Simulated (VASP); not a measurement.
A run of VASP 6.6.1:

File INCAR:

```
SYSTEM = TiO2
ALGO = Normal
EDIFF = 1E-6
ENCUT = 600
GGA = PE
GGA_COMPAT = .False.
ISIF = 2
ISMEAR = 0
LASPH = .True.
LCHARG = .True.
LELF = .True.
LREAL = .False.
LVHAR = .True.
LWAVE = .False.
NBANDS = 33
NELM = 120
PREC = Accurate
SIGMA = 0.02
```

The input KPOINTS:

```
k-points
0
Gamma
  6 6 10
  0 0 0
```

File POSCAR:

```
TiO2
1.0
    4.7917245658      0.0000000000      0.0000000000
    0.0000000000      4.7917245658      0.0000000000
    0.0000000000      0.0000000000      2.8917458535
Ti O
2 4
Direct
    0.0000000000      0.0000000000      0.0000000000
    0.5000000000      0.5000000000      0.5000000000
    0.6950000000      0.6950000000      0.0000000000
    0.3050000000      0.3050000000      0.0000000000
    0.8050000000      0.1950000000      0.5000000000
    0.1950000000      0.8050000000      0.5000000000
```

Potentials or basis: VASP PAW PBE potentials, release 64 (Ti_sv, O).

Run with:

```bash
$ cat potpaw_PBE.64/Ti_sv/POTCAR potpaw_PBE.64/O/POTCAR > POTCAR
$ mpirun -np 1 vasp_std > vasp.out
```

Hardware: 1 thread of Intel Xeon 8481C, with other jobs on the host.

Q: How long does it take, and how much memory?

A: Wall time 3.3 min on 1 thread of Intel Xeon 8481C, on a shared host, peak memory 0.27 GiB. Counts: scf iterations 16, k points 60.
